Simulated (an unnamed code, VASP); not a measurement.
**PdSeO: VASP beside the unnamed code**

```
Pd O Se
1.0
     3.27773    0.00000    0.00000
    -1.63886    2.83860    0.00000
     0.00000    0.00000   29.35268
Pd O Se
1 1 1
Cartesian
  0.0000 0.0000 9.1575
  0.0000 1.8924 10.1449
  1.6389 0.9462 7.6976
```

Change from the starting cell: hydrostatic strain -3.0%.

Alike in both runs: task single point; functional PBE; k mesh 12 × 12 × 1; occupations fermi-dirac, width 0.02 eV; no spin polarisation.

```csv
,VASP,unnamed code
version,VASP 6.6.1,unnamed code
potentials or method,"VASP PAW PBE potentials, release 64 (Pd, O, Se)","plane waves, PAW"
plane-wave cutoff (eV),520,420
valence electrons in the cell,22,40
```

VASP gave:

| Quantity | Value |
| --- | --- |
| rms of the force components (eV/Å) | 0.163 |

Task: Which values does the unnamed code return?

Result: rms of the force components (eV/Å): 0.155.

Atom by atom the forces differ by 0.013 eV/Å (rms over components). VASP's potentials hold 22 valence electrons a cell and the unnamed code's 40, so a difference there can come from the potentials and not from the codes.

Run times:

|  | VASP | unnamed code |
| --- | --- | --- |
| wall time | not given | 9.4 s |
| run on | 1 core | 4 threads |
| processor | Intel Xeon 6975P-C (Granite Rapids) | Arm Neoverse N1 |
| launch command | `mpirun -np 1 vasp_std > vasp.out` | `dft run input.yaml --threads 4 --pin off --max-ram 5529MiB --backend cpu --events-out ev --progress --plain --runs-dir out` |

Each time is that of a single run on a shared host, so it is rough. A run may also have computed things that aren't shown. The unnamed code was a development build. These times show the scale of the cost.
